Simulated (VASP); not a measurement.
# La2MoF (P4/mmm) in VASP: further runs

The runs below take La2MoF through single point, with PBE.

Everything below comes from runs of VASP 6.6.1. Logs are shortened: lines on timing, memory, paths and dates and some standing lists are left out, and cuts for length are marked.

## 1. The cell of the first run

The structure is tetragonal, space group P4/mmm (No. 123). Conventional cell: a = 3.403 Å, b = 3.403 Å, c = 7.786 Å, α = 90.00°, β = 90.00°, γ = 90.00°. Within 4.1 Å of La (site symmetry 4mm) lie 4 Mo at 3.06 Å and 4 F at 3.13 Å and 6 La at 3.40 to 4.00 Å. Mo (site symmetry 4/mmm) has 8 La at 3.06 Å and 4 Mo at 3.40 Å and 2 F at 3.89 Å within 4.0 Å. Within 4.1 Å of F (site symmetry 4/mmm) lie 8 La at 3.13 Å and 4 F at 3.40 Å and 2 Mo at 3.89 Å.

## 2. Single point, PBE

INCAR

```
SYSTEM = La2MoF
ALGO     = Normal         ! electronic algorithm
EDIFF    = 1E-6           ! SCF threshold, eV
ENCUT    = 600            ! plane-wave cutoff, eV
GGA      = PE             ! functional
GGA_COMPAT= .False.      
ISIF     = 2              ! what is computed and relaxed
ISMEAR   = 0              ! smearing method
LASPH    = .True.         ! aspherical terms in the spheres
LCHARG   = .True.         ! write CHGCAR
LELF     = .True.         ! ELF
LMAXMIX  = 6              ! l up to which the mixer works
LREAL    = .False.        ! projectors in reciprocal space
LVHAR    = .True.       
LWAVE    = .False.        ! write WAVECAR
NBANDS   = 53             ! bands
NELM     = 200            ! most SCF steps
PREC     = Accurate       ! precision mode
SIGMA    = 0.2            ! smearing width, eV
```

KPOINTS

```
k-points
0
Gamma
  6 6 2
  0 0 0
```

POSCAR

```
La2MoF
1.0
    3.4034619278      0.0000000000      0.0000000000
    0.0000000000      3.4034619278      0.0000000000
    0.0000000000      0.0000000000     15.5729072012
La Mo F
4 2 2
Direct
    0.5000000000      0.5000000000      0.1284853540
    0.5000000000      0.5000000000      0.6284853540
    0.5000000000      0.5000000000      0.3715146460
    0.5000000000      0.5000000000      0.8715146460
    0.0000000000      0.0000000000      0.2500000000
    0.0000000000      0.0000000000      0.7500000000
    0.0000000000      1.0000000000      0.5000000000
    0.0000000000      1.0000000000      0.0000000000
```

Potentials or basis: VASP PAW PBE potentials, release 64 (La, Mo_sv, F).

Launch:

```bash
$ cat potpaw_PBE.64/La/POTCAR potpaw_PBE.64/Mo_sv/POTCAR potpaw_PBE.64/F/POTCAR > POTCAR
$ mpirun -np 1 vasp_std > vasp.out
```

OUTCAR:

```text
SYSTEM = La2MoF
   EDIFF = 1E-6
   ENCUT = 600
   GGA = PE
   ISIF = 2
   ISMEAR = 0
   LASPH = .True.
   LREAL = .False.
   NELM = 200
   PREC = Accurate

 ion  position               nearest neighbor table
   1  0.500  0.500  0.128-   5 3.06   5 3.06   5 3.06   5 3.06
   2  0.500  0.500  0.628-   6 3.06   6 3.06   6 3.06   6 3.06
   3  0.500  0.500  0.372-   5 3.06   5 3.06   5 3.06   5 3.06
   4  0.500  0.500  0.872-   6 3.06   6 3.06   6 3.06   6 3.06
   5  0.000  0.000  0.250-   1 3.06   3 3.06   1 3.06   3 3.06   1 3.06   3 3.06   1 3.06   3 3.06

   6  0.000  0.000  0.750-   2 3.06   4 3.06   2 3.06   4 3.06   2 3.06   4 3.06   2 3.06   4 3.06

   7  0.000  0.000  0.500-
   8  0.000  0.000  0.000-

  LATTYP: Found a simple tetragonal cell.
 ALAT       =     3.4034619278
 C/A-ratio  =     4.5756078756

  Lattice vectors:

 A1 = (   3.4034619278,   0.0000000000,   0.0000000000)
 A2 = (   0.0000000000,   3.4034619278,   0.0000000000)
 A3 = (   0.0000000000,   0.0000000000,  15.5729072012)

Analysis of symmetry for initial positions (statically):
=====================================================================
 Subroutine PRICEL returns following result:

  LATTYP: Found a simple tetragonal cell.
 ALAT       =     3.4034619278
 C/A-ratio  =     2.2878039378

  Lattice vectors:

 A1 = (   3.4034619278,   0.0000000000,   0.0000000000)
 A2 = (   0.0000000000,   3.4034619278,   0.0000000000)
 A3 = (   0.0000000000,   0.0000000000,   7.7864536006)

   2 primitive cells build up your supercell.

 Routine SETGRP: Setting up the symmetry group for a
 simple tetragonal supercell.

 Subroutine GETGRP returns: Found 16 space group operations
 (whereof 16 operations were pure point group operations)
 out of a pool of 16 trial point group operations.

The static configuration has the point symmetry D_4h.

Analysis of symmetry for dynamics (positions and initial velocities):
=====================================================================
 Subroutine PRICEL returns following result:

  LATTYP: Found a simple tetragonal cell.
 ALAT       =     3.4034619278
 C/A-ratio  =     2.2878039378

  Lattice vectors:

 A1 = (   3.4034619278,   0.0000000000,   0.0000000000)
 A2 = (   0.0000000000,   3.4034619278,   0.0000000000)
 A3 = (   0.0000000000,   0.0000000000,   7.7864536006)

   2 primitive cells build up your supercell.

 Routine SETGRP: Setting up the symmetry group for a
 simple tetragonal supercell.

 Subroutine GETGRP returns: Found 16 space group operations
 (whereof 16 operations were pure point group operations)
 out of a pool of 16 trial point group operations.

The dynamic configuration has the point symmetry D_4h.

 Subroutine INISYM returns: Found 16 space group operations
 (whereof 16 operations are pure point group operations),
 and found     2 'primitive' translations

----------------------------------------------------------------------------------------

                                     Primitive cell

  volume of cell :      90.1948

  direct lattice vectors                    reciprocal lattice vectors
     3.403461928  0.000000000  0.000000000     0.293818477  0.000000000  0.000000000
     0.000000000  3.403461928  0.000000000     0.000000000  0.293818477  0.000000000
     0.000000000  0.000000000  7.786453601     0.000000000  0.000000000  0.128428172

  length of vectors
     3.403461928  3.403461928  7.786453601     0.293818477  0.293818477  0.128428172

  position of ions in fractional coordinates (direct lattice)
     0.500000000  0.500000000  0.256970708
     0.500000000  0.500000000  0.743029292
     0.000000000  0.000000000  0.500000000
     0.000000000  0.000000000  0.000000000

  ion indices of the primitive-cell ions
   primitive index   ion index
                 1           1
                 2           3
                 3           5
                 4           8

----------------------------------------------------------------------------------------

 KPOINTS: k-points

Automatic generation of k-mesh.
 Grid dimensions read from file:
 generate k-points for:    6    6    2

 Generating k-lattice:

  Cartesian coordinates                     Fractional coordinates (reciprocal lattice)
     0.048969746  0.000000000  0.000000000     0.166666667  0.000000000  0.000000000
     0.000000000  0.048969746  0.000000000     0.000000000  0.166666667  0.000000000
     0.000000000  0.000000000  0.032107043     0.000000000  0.000000000  0.500000000

  Length of vectors
     0.048969746  0.048969746  0.032107043

  Shift w.r.t. Gamma in fractional coordinates (k-lattice)
     0.000000000  0.000000000  0.000000000

 Subroutine IBZKPT returns following result:
 ===========================================

 Found     20 irreducible k-points:

 Following reciprocal coordinates:
            Coordinates               Weight
  0.000000  0.000000  0.000000      1.000000
  0.166667  0.000000  0.000000      4.000000
  0.333333  0.000000  0.000000      4.000000
  0.500000  0.000000  0.000000      2.000000
  0.166667  0.166667  0.000000      4.000000
  0.333333  0.166667  0.000000      8.000000
[... 12 lines left out ...]
  0.500000  0.333333  0.500000      4.000000
  0.500000  0.500000  0.500000      1.000000
   k-points           NKPTS =     20   k-points in BZ     NKDIM =     20   number of bands    NBANDS=     53
   number of dos      NEDOS =    301   number of ions     NIONS =      8
   total plane-waves  NPLWV =  98784
   dimension x,y,z NGX =    28 NGY =   28 NGZ =  126
   dimension x,y,z NGXF=    56 NGYF=   56 NGZF=  252
   ions per type =               4   2   2
   NGX,Y,Z   is equivalent  to a cutoff of  13.68, 13.68, 13.45 a.u.
   NGXF,Y,Z  is equivalent  to a cutoff of  27.35, 27.35, 26.90 a.u.
 SYSTEM =  La2MoF
   PREC   = accura    normal or accurate (medium, high low for compatibility)
   ISTART =      0    job   : 0-new  1-cont  2-samecut
   ICHARG =      2    charge: 1-file 2-atom 10-const
   ISPIN  =      1    spin polarized calculation?
   LNONCOLLINEAR =      F non collinear calculations
   LSORBIT =      F    spin-orbit coupling
   LASPH  =      T    aspherical Exc in radial PAW
   ENCUT  =  600.0 eV  44.10 Ry    6.64 a.u.   6.80  6.80 31.10*2*pi/ulx,y,z
   NELM   =    200;   NELMIN=  2; NELMDL= -5     # of ELM steps
   EDIFF  = 0.1E-05   stopping-criterion for ELM
   LREAL  =      F    real-space projection
   EDIFFG = 0.1E-04   stopping-criterion for IOM
   NSW    =      0    number of steps for IOM
   IBRION =     -1    ionic relax: 0-MD 1-quasi-New 2-CG
   NFREE  =      0    steps in history (QN), initial steepest desc. (CG)
   ISIF   =      2    stress and relaxation
   ISYM   =      2    0-nonsym 1-usesym 2-fastsym
   POTIM  = 0.5000    time-step for ionic-motion
   TEBEG  =    0.0;   TEEND  =   0.0 temperature during run
   PSTRESS=    0.0 pullay stress
   NELECT =      86.0000    total number of electrons
   NUPDOWN=      -1.0000    fix difference up-down
   EMIN   =  10.00;   EMAX   =-10.00  energy-range for DOS
   EFERMI =   0.00;   METHOD = LEGACY
   ISMEAR =     0;   SIGMA  =   0.20  broadening in eV -4-tet -1-fermi 0-gaus
   EFERMI_NEDOS =   21; number of points for ismear=-14 and -15
   IALGO  =     38    algorithm
   IMIX   =      4    mixing-type and parameters
     AMIX     =   0.40;   BMIX     =  1.00
     AMIX_MAG =   1.60;   BMIX_MAG =  1.00
  volume/ion in A,a.u.               =      22.55       152.17
  Fermi-wavevector in a.u.,A,eV,Ry     =   1.278902  2.416774 22.253546  1.635589
  Thomas-Fermi vector in A             =   2.411418
   LORBIT       =      0    0 simple, 1 ext, 2 COOP (PROOUT), +10 PAW based schemes
   GGA     = PE    functional components
   LHFCALC =     F    Hartree Fock is set to
   AEXX    =    0.0000 exact exchange contribution
   IVDW    =     0    specifies the selected vdW correction
   LEPSILON=     F    determine dielectric tensor
   LRPA    =     F    only Hartree local field effects (RPA)
 non-spin polarized calculation
 Gauss-broadening in eV      SIGMA  =   0.20
  energy-cutoff  :      600.00
  volume of cell :      180.39
 maximum number of plane-waves:      6064
 NGX is ok and might be reduce to    28
   NGX = 13   NGY = 13   NGZ = 63

 number of electron      85.9999976 magnetization

 Free energy of the ion-electron system (eV)
  ---------------------------------------------------
  ext. energy  EPLUGINS =         0.00000000
  ---------------------------------------------------
  free energy    TOTEN  =       -51.41860213 eV

  energy without entropy =      -51.31072999  energy(sigma->0) =      -51.36466606

 E-fermi :   8.9262     XC(G=0): -10.5336

 val. band max:        8.9201451465   @ k =   0.5000   0.3333   0.0000
 cond. band min:       9.0149335504   @ k =   0.1667   0.1667   0.0000
 fundamental gap:      0.0947884040
 Fermi energy:         8.9261684756

 k-point     1 :       0.0000    0.0000    0.0000
  band No.  band energies     occupation
      1     -50.8978      2.00000
      2     -50.8978      2.00000
      3     -25.0991      2.00000
      4     -25.0984      2.00000
      5     -24.9929      2.00000
      6     -24.9929      2.00000
[... 45 lines left out ...]
     52      10.6597      0.00000
     53      11.0738      0.00000

 k-point     2 :       0.1667    0.0000    0.0000
  band No.  band energies     occupation
      1     -50.8959      2.00000
      2     -50.8959      2.00000
      3     -25.0778      2.00000
      4     -25.0773      2.00000
      5     -25.0389      2.00000
      6     -25.0388      2.00000
[... 45 lines left out ...]
     52      10.6111      0.00000
     53      10.7743      0.00000
[... 950 lines left out ...]
     52      11.2061      0.00000
     53      11.2810      0.00000

 k-point    20 :       0.5000    0.5000    0.5000
  band No.  band energies     occupation
      1     -50.8827      2.00000
      2     -50.8827      2.00000
      3     -25.1034      2.00000
      4     -25.1034      2.00000
      5     -25.1034      2.00000
      6     -25.1034      2.00000
[... 45 lines left out ...]
     52      11.2569      0.00000
     53      11.2914      0.00000

------------------------ aborting loop because EDIFF is reached ----------------------------------------

  FORCE on cell =-STRESS in cart. coord.  units (eV):
  Direction    XX          YY          ZZ          XY          YZ          ZX
  --------------------------------------------------------------------------------------
  -------------------------------------------------------------------------------------
  Total        0.1932470      0.1932470     -0.3841964      0.0000000     -0.0000000      0.0000000
  in kB        1.7163740      1.7163740     -3.4123407      0.0000000     -0.0000000      0.0000000
  external PRESSURE =       0.0068024 kB  Pullay stress =       0.0000000 kB

 VOLUME and BASIS-vectors are now :
 -----------------------------------------------------------------------------
  energy-cutoff  :      600.00
  volume of cell :      180.39
      direct lattice vectors                 reciprocal lattice vectors
     3.403461928  0.000000000  0.000000000     0.293818477  0.000000000  0.000000000
     0.000000000  3.403461928  0.000000000     0.000000000  0.293818477  0.000000000
     0.000000000  0.000000000 15.572907201     0.000000000  0.000000000  0.064214086

 POSITION                                       TOTAL-FORCE (eV/Angst)
 -----------------------------------------------------------------------------------
      1.70173      1.70173      2.00089         0.000000      0.000000      0.036769
      1.70173      1.70173      9.78734         0.000000     -0.000000      0.036769
      1.70173      1.70173      5.78556        -0.000000      0.000000     -0.036769
      1.70173      1.70173     13.57202        -0.000000      0.000000     -0.036769
      0.00000      0.00000      3.89323         0.000000     -0.000000     -0.000000
      0.00000      0.00000     11.67968         0.000000     -0.000000      0.000000
      0.00000      0.00000      7.78645         0.000000     -0.000000     -0.000000
      0.00000      0.00000      0.00000         0.000000     -0.000000     -0.000000
 -----------------------------------------------------------------------------------
    total drift:                               -0.000000      0.000000      0.000000

  FREE ENERGIE OF THE ION-ELECTRON SYSTEM (eV)
  ---------------------------------------------------
  free  energy   TOTEN  =       -51.4186021337 eV

  energy  without entropy=      -51.3107299950  energy(sigma->0) =      -51.36466606
```

It took 14 min on 1 thread of Intel Xeon 8259CL, shared host; peak memory 0.44 GiB.

What came out:

- Free energy: -51.4186 eV
- Pressure: 0.0 GPa
- Largest force: 0.037 eV/Å
- Band gap on the k mesh: zero (bands 43 and 44 overlap by 1.01 eV)

Forces in eV/Å, atoms in the order of the input:
```
La   0.000  0.000  0.037
La   0.000  0.000  0.037
La   0.000  0.000 -0.037
La   0.000  0.000 -0.037
Mo   0.000  0.000  0.000
Mo   0.000  0.000  0.000
F    0.000  0.000  0.000
F    0.000  0.000  0.000
```

Caveat: spin-orbit coupling is left out, which moves the levels of the heavy elements.

## 3. Single point, PBE

INCAR

```
PREC = Accurate ; ENCUT = 600
EDIFF = 1E-6 ; ISMEAR = 0
SIGMA = 0.1 ; LREAL = F
LASPH = T ; NELM = 200
ALGO = Normal ; ISIF = 2
LWAVE = F ; LCHARG = F
GGA = PE ; NBANDS = 30
GGA_COMPAT = F ; LMAXMIX = 6
```

KPOINTS

```
Automatic mesh
0
Gamma
  14 14 6
```

POSCAR

```
La2MoF
1.0
    3.4034619278      0.0000000000      0.0000000000
    0.0000000000      3.4034619278      0.0000000000
    0.0000000000      0.0000000000      7.7864536006
La Mo F
2 1 1
Direct
    0.5000000000      0.5000000000      0.2569707079
    0.5000000000      0.5000000000      0.7430292921
    0.0000000000      0.0000000000      0.5000000000
    0.0000000000      0.0000000000      0.0000000000
```

Potentials or basis: VASP PAW PBE potentials, release 64 (La, Mo_sv, F).

Launch:

```bash
$ cat potpaw_PBE.64/La/POTCAR potpaw_PBE.64/Mo_sv/POTCAR potpaw_PBE.64/F/POTCAR > POTCAR
$ mpirun -np 1 vasp_std > vasp.out
```

Wall time 19 min (1 thread of Intel Xeon 8259CL, shared host); peak memory 0.62 GiB.

The run converged. Its results:

```yaml
Free_energy: -25.6562 eV
Pressure: -0.1 GPa
Band_gap_on_the_k_mesh: zero (an odd number of electrons rules out a gap without spin polarisation)
```

Forces in eV/Å, atoms in the order of the input:
```
La   0.000  0.000  0.002
La   0.000  0.000 -0.002
Mo   0.000  0.000  0.000
F    0.000  0.000  0.000
```

Levels at points of the mesh, in eV from the Fermi level:
| k point | band 18 | band 19 | band 20 | band 21 | band 22 | band 23 | band 24 | band 25 |
| --- | --- | --- | --- | --- | --- | --- | --- | --- |
| (0.00, 0.00, 0.00) | -2.68 | -2.48 | -0.42 | -0.42 | 0.31 | 0.31 | 0.76 | 0.91 |
| (0.50, 0.00, 0.00) | -1.55 | -0.38 | -0.37 | -0.32 | -0.04 | 0.29 | 1.63 | 1.75 |
| (0.50, 0.50, 0.00) | -1.66 | -1.19 | -1.19 | -0.49 | 0.26 | 0.26 | 2.16 | 2.29 |
| (0.00, 0.00, 0.50) | -2.45 | -2.01 | -1.12 | -0.57 | 0.29 | 0.29 | 0.91 | 1.01 |
| (0.50, 0.00, 0.50) | -1.46 | -0.36 | -0.34 | -0.22 | -0.18 | 0.54 | 1.04 | 1.40 |
| (0.50, 0.50, 0.50) | -1.33 | -1.24 | -1.09 | -1.09 | 0.15 | 0.15 | 2.16 | 2.37 |

Caveat: spin-orbit coupling is left out, which moves the levels of the heavy elements.

The gap in the log of VASP goes by the Fermi energy; the results here count the filled bands.